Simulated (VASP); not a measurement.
# BN (F-43m) in VASP: a series of runs, part 2 of 2

VASP 6.6.1.

## Step 3: Single point, r2SCAN

File POSCAR:

```
BN
1.0
    0.0000000000      1.8050000000      1.8050000000
    1.8050000000      0.0000000000      1.8050000000
    1.8050000000      1.8050000000      0.0000000000
B N
1 1
Direct
    0.0000000000      0.0000000000      0.0000000000
    0.2500000000      0.2500000000      0.2500000000
```

File INCAR.step1:

```
SYSTEM = BN
PREC = Accurate
ENCUT = 660
ISMEAR = 0
SIGMA = 0.1
LREAL = .False.
LASPH = .True.
NELM = 120
NBANDS = 11
GGA = PE
ALGO = Normal
EDIFF = 1E-5
LWAVE = .True.
LCHARG = .False.
GGA_COMPAT = .False.
```

File INCAR.step2:

```
SYSTEM = BN
PREC = Accurate
ENCUT = 660
EDIFF = 1E-6
ISMEAR = 0
SIGMA = 0.1
LREAL = .False.
LASPH = .True.
NELM = 120
ALGO = Normal
ISIF = 2
LWAVE = .False.
LCHARG = .True.
METAGGA = R2SCAN
LMIXTAU = .True.
LELF = .True.
LVHAR = .True.
NBANDS = 11
ISTART = 1
GGA_COMPAT = .False.
```

File KPOINTS:

```
Automatic mesh
0
Gamma
  8 8 8
  0 0 0
```

Potentials or basis: VASP PAW PBE potentials, release 64 (B, N).

Launch:

```sh
$ cat potpaw_PBE.64/B/POTCAR potpaw_PBE.64/N/POTCAR > POTCAR
$ cp INCAR.step1 INCAR
$ mpirun -np 1 vasp_std > vasp.out
$ cp INCAR.step2 INCAR
$ mpirun -np 1 vasp_std > vasp.out
```

OUTCAR:

```text
SYSTEM = BN
   PREC = Accurate
   ENCUT = 660
   EDIFF = 1E-6
   ISMEAR = 0
   LREAL = .False.
   LASPH = .True.
   NELM = 120
   ISIF = 2
   METAGGA = R2SCAN
   ISTART = 1

 ion  position               nearest neighbor table
   1  0.000  0.000  0.000-   2 1.56   2 1.56   2 1.56   2 1.56
   2  0.250  0.250  0.250-   1 1.56   1 1.56   1 1.56   1 1.56

  LATTYP: Found a face centered cubic cell.
 ALAT       =     3.6100000000

  Lattice vectors:

 A1 = (   0.0000000000,   1.8050000000,   1.8050000000)
 A2 = (   1.8050000000,   0.0000000000,   1.8050000000)
 A3 = (   1.8050000000,   1.8050000000,   0.0000000000)

Analysis of symmetry for initial positions (statically):
=====================================================================
 Subroutine PRICEL returns:
 Original cell was already a primitive cell.

 Routine SETGRP: Setting up the symmetry group for a
 face centered cubic supercell.

 Subroutine GETGRP returns: Found 24 space group operations
 (whereof 24 operations were pure point group operations)
 out of a pool of 48 trial point group operations.

The static configuration has the point symmetry T_d .

Analysis of symmetry for dynamics (positions and initial velocities):
=====================================================================
 Subroutine PRICEL returns:
 Original cell was already a primitive cell.

 Routine SETGRP: Setting up the symmetry group for a
 face centered cubic supercell.

 Subroutine GETGRP returns: Found 24 space group operations
 (whereof 24 operations were pure point group operations)
 out of a pool of 48 trial point group operations.

The dynamic configuration has the point symmetry T_d .

 Subroutine INISYM returns: Found 24 space group operations
 (whereof 24 operations are pure point group operations),
 and found     1 'primitive' translations

----------------------------------------------------------------------------------------

[... 119 lines left out ...]
   AEXX    =    0.0000 exact exchange contribution
   IVDW    =     0    specifies the selected vdW correction
   LEPSILON=     F    determine dielectric tensor
   LRPA    =     F    only Hartree local field effects (RPA)
 non-spin polarized calculation
 Gauss-broadening in eV      SIGMA  =   0.10
  energy-cutoff  :      660.00
  volume of cell :       11.76
 maximum number of plane-waves:       469
 NGX is ok and might be reduce to    24

 number of electron       8.0000000 magnetization

 Free energy of the ion-electron system (eV)
  ---------------------------------------------------
  ext. energy  EPLUGINS =         0.00000000
  ---------------------------------------------------
  free energy    TOTEN  =       -19.17456499 eV

  energy without entropy =      -19.17456499  energy(sigma->0) =      -19.17456499

 E-fermi :   7.7203     XC(G=0): -13.6679

 val. band max:        7.2929551622   @ k =   0.0000   0.0000   0.0000
 cond. band min:      12.2745717586   @ k =   0.5000   0.5000   0.0000
 fundamental gap:      4.9816165965
 Fermi energy:         7.7203453916

 k-point     1 :       0.0000    0.0000    0.0000
  band No.  band energies     occupation
      1     -14.0462      2.00000
      2       7.2930      2.00000
      3       7.2930      2.00000
      4       7.2930      2.00000
      5      16.8394      0.00000
      6      16.8394      0.00000
      7      16.8394      0.00000
      8      18.4281      0.00000
      9      33.5083      0.00000
     10      36.0857      0.00000
     11      36.0857      0.00000
[... 309 lines left out ...]
 k-point    24 :      -0.3750    0.2500    0.1250
  band No.  band energies     occupation
      1      -9.0064      2.00000
      2      -2.7971      2.00000
      3       2.2379      2.00000
      4       3.7049      2.00000
      5      17.6278      0.00000
      6      19.2765      0.00000
      7      22.6932      0.00000
      8      24.2429      0.00000
      9      27.9820      0.00000
     10      34.6542      0.00000
     11      36.3191      0.00000

 [... further k-points ...]

------------------------ aborting loop because EDIFF is reached ----------------------------------------

  FORCE on cell =-STRESS in cart. coord.  units (eV):
  Direction    XX          YY          ZZ          XY          YZ          ZX
  --------------------------------------------------------------------------------------
  -------------------------------------------------------------------------------------
  Total        0.0806795      0.0806795      0.0806795      0.0000000     -0.0000000      0.0000000
  in kB       10.9903640     10.9903640     10.9903640      0.0000000     -0.0000000      0.0000000
  external PRESSURE =      10.9903640 kB  Pullay stress =       0.0000000 kB

 VOLUME and BASIS-vectors are now :
 -----------------------------------------------------------------------------
  energy-cutoff  :      660.00
  volume of cell :       11.76
      direct lattice vectors                 reciprocal lattice vectors
     0.000000000  1.805000000  1.805000000    -0.277008310  0.277008310  0.277008310
     1.805000000  0.000000000  1.805000000     0.277008310 -0.277008310  0.277008310
     1.805000000  1.805000000  0.000000000     0.277008310  0.277008310 -0.277008310

 POSITION                                       TOTAL-FORCE (eV/Angst)
 -----------------------------------------------------------------------------------
      0.00000      0.00000      0.00000        -0.000000     -0.000000      0.000000
      0.90250      0.90250      0.90250         0.000000      0.000000     -0.000000
 -----------------------------------------------------------------------------------
    total drift:                                0.000000      0.000000      0.000000

  FREE ENERGIE OF THE ION-ELECTRON SYSTEM (eV)
  ---------------------------------------------------
  free  energy   TOTEN  =       -19.1745649919 eV

  energy  without entropy=      -19.1745649919  energy(sigma->0) =      -19.17456499
```

It took 22 s on 1 thread of Intel Xeon 8481C, shared host; peak memory 0.14 GiB.

What came out:

```
Free energy            : -19.1746 eV
Pressure               : 1.1 GPa
Band gap on the k mesh : 4.98 eV (least direct gap 9.55 eV)
```

Caveat: the PAW data sets were made with another functional, which shifts forces and pressure a little. A k mesh can miss the band edges.
